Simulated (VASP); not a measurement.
## Be2N: single point with PBE

The system is Be2N.

```
CELL_PARAMETERS angstrom
0.00000 2.20656 2.20656
2.20656 0.00000 2.20656
2.20656 2.20656 0.00000
ATOMIC_POSITIONS crystal
Be 0.25000 0.25000 0.25000
Be 0.75000 0.75000 0.75000
N 0.00000 0.00000 0.00000
```

The cell was generated, and may not be a known phase.

```yaml
Program: VASP 6.6.1
Task: single point
Functional: PBE
Potentials_or_basis: VASP PAW PBE potentials, release 64 (Be, N)
Cutoff: 600 eV
k_mesh: 18 × 18 × 18
Occupations: gaussian, width 0.1 eV
Spin: no spin polarisation
```

```json
{
 "Pressure": "0.0 GPa",
 "Band gap on the k mesh": "zero (an odd number of electrons rules out a gap without spin polarisation)"
}
```

Levels at points of the mesh, in eV from the Fermi level:
```csv
k point,band 3,band 4,band 5,band 6,band 7,band 8
"(0.00, 0.00, 0.00)",-5.60,-5.60,-1.74,1.01,1.01,1.01
"(0.50, 0.00, 0.00)",-6.77,-6.77,0.56,1.91,1.91,3.93
"(0.50, 0.50, 0.00)",-8.82,-8.82,-3.26,2.36,6.76,6.76
```

It took 62 s on 1 thread of Intel Xeon 8481C (shared host), peak memory 0.19 GiB.
